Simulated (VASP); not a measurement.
## Zn5Sn7Ru4: single point with PBEsol

Crystal: Zn5Sn7Ru4.

```
Zn Ru Sn
1.0
     6.76560    0.29515    0.19618
     0.26940    6.59406   -0.62994
     0.18938   -0.65852    6.77205
Zn Ru Sn
5 4 7
Direct
  0.02698 0.06624 0.04437
  0.20753 0.77406 0.17698
  0.42777 0.40935 0.57196
  0.49963 0.65139 0.33484
  0.78864 0.21372 0.82494
  0.53972 0.56503 0.93989
  0.71127 0.28047 0.26523
  0.10620 0.52548 0.42833
  0.19550 0.23558 0.77319
  0.63685 0.92522 0.06713
  0.92504 0.52227 0.07277
  0.03022 0.13133 0.44173
  0.34919 0.30732 0.12260
  0.55981 0.02631 0.56167
  0.22936 0.78237 0.74980
  0.77075 0.59492 0.62193
```

- Program: VASP 6.6.1
- Task: single point
- Functional: PBEsol
- Potentials or basis: VASP PAW PBE potentials, release 64 (Zn, Ru_pv, Sn_d)
- Cutoff: 520 eV
- k mesh: 3 × 3 × 3
- Occupations: gaussian, width 0.1 eV
- Spin: no spin polarisation
- Dipole correction: no
- Further INCAR settings: LREAL = Auto; ALGO = Fast; EDIFF = 1e-06; NBANDS = 121; ISYM = 0

```json
{
 "Pressure": "0.1 GPa",
 "Largest force": "0.046 eV/Å",
 "Band gap on the k mesh": "zero (bands 107 and 108 overlap by 0.25 eV)"
}
```

Forces on the atoms (eV/Å):
```
Zn  -0.006  0.000 -0.008
Zn  -0.020  0.010  0.003
Zn  -0.004 -0.014 -0.001
Zn   0.010  0.010  0.017
Zn  -0.014 -0.008 -0.005
Ru   0.006 -0.010 -0.006
Ru   0.013  0.009  0.011
Ru  -0.001 -0.008 -0.010
Ru  -0.004 -0.003  0.012
Sn   0.000 -0.015 -0.020
Sn   0.017 -0.001 -0.003
Sn   0.000 -0.012  0.017
Sn  -0.018 -0.003 -0.018
Sn  -0.020 -0.001  0.031
Sn   0.023  0.038 -0.011
Sn   0.019  0.008 -0.009
```

Stress tensor (GPa, compression positive):
```
 0.15 -0.01  0.08
-0.01  0.09  0.01
 0.08  0.01  0.13
```

Levels at points of the mesh, in eV from the Fermi level:
```
           k point  band 103  band 104  band 105  band 106  band 107  band 108  band 109  band 110  band 111  band 112
(0.00, 0.00, 0.00)     -0.98     -0.87     -0.63     -0.54     -0.12     -0.07      0.22      0.34      0.95      1.18
```

Wall time 27 min on 1 thread of Oxide Virtual Turin-like Processor (shared host), peak memory 0.52 GiB.

Caveat: the PAW data sets were made with another functional, which shifts forces and pressure a little; spin-orbit coupling is left out, which moves the levels of the heavy elements.
